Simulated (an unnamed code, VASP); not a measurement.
**InGaN2: VASP beside the unnamed code**

```
In Ga N
1.0
    -2.40899    2.40899    4.73854
     2.40899   -2.40899    4.73854
     2.40899    2.40899   -4.73854
In Ga N
2 2 4
Direct
  0.50000 0.50000 0.00000
  0.25000 0.75000 0.50000
  0.00000 0.00000 0.00000
  0.75000 0.25000 0.50000
  0.87500 0.33943 0.96443
  0.37500 0.91057 0.03557
  0.66057 0.62500 0.53557
  0.08943 0.12500 0.46443
```

Alike in both runs: task single point; functional PBE; k mesh 6 × 6 × 6; occupations gaussian, width 0.1 eV; no spin polarisation.

|  | VASP | unnamed code |
| --- | --- | --- |
| version | VASP 6.6.1 | unnamed code |
| potentials or method | VASP PAW PBE potentials, release 64 (In_d, Ga_d, N), cutoff 520 eV | scalar-relativistic, plane waves, PAW |
| valence electrons in the cell | 72 | 72 |

|  | VASP | unnamed code | unnamed code less VASP |
| --- | --- | --- | --- |
| gap on the k mesh at the Fermi level (eV) | 0.32 | 0.32 | +0.002 |
| least direct gap on the mesh (eV) | 0.32 | 0.32 | +0.002 |
| pressure (GPa) | 0.2 | 0.0 | -0.19 |
| rms of the force components (eV/Å) | 0.003 | 0.001 | -0.0017 |

Atom by atom the forces differ by 0.005 eV/Å (rms over components).

How long it took:

- unnamed code: 3 s of wall time on 4 threads of an Arm Neoverse V2, started by `dft run input.yaml --threads 4 --pin off --max-ram 8192MiB --backend cpu --events-out ev --progress --plain --runs-dir out`.

Each time is that of a single run on a host shared with other jobs, which can slow it. A run may also have computed things that aren't shown. The unnamed code was a development build.
